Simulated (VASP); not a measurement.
A run of VASP 6.6.1:

Contents of INCAR:

```
PREC = Accurate
ENCUT = 600
EDIFF = 1E-8
ISMEAR = 1
SIGMA = 0.1
LREAL = F
LASPH = T
NELM = 120
ALGO = Normal
ISIF = 2
LWAVE = F
LCHARG = F
GGA = CA
NBANDS = 16
IBRION = 8
NSW = 1
GGA_COMPAT = F
```

KPOINTS

```
Automatic mesh
0
Gamma
  14 14 14
```

File POSCAR:

```
TiN
1.0
    0.0000000000      2.1190000000      2.1190000000
    2.1190000000      0.0000000000      2.1190000000
    2.1190000000      2.1190000000      0.0000000000
Ti N
1 1
Direct
    0.0000000000      0.0000000000      0.0000000000
    0.5000000000      0.5000000000      0.5000000000
```

Potentials or basis: VASP PAW LDA potentials, release 64 (Ti_sv, N).

Command:

```sh
$ cat potpaw_LDA.64/Ti_sv/POTCAR potpaw_LDA.64/N/POTCAR > POTCAR
$ mpirun -np 1 vasp_std > vasp.out
```

Hardware: 1 thread of Intel(R) Xeon(R) Processor (Emerald Rapids) (shared host).

Question: Estimate the wall time of this run.

Answer: Run time: 7.5 min on 1 thread of Intel(R) Xeon(R) Processor (Emerald Rapids), with other jobs on the host, peak memory 0.33 GiB. Counts: scf iterations 54, k points 104.
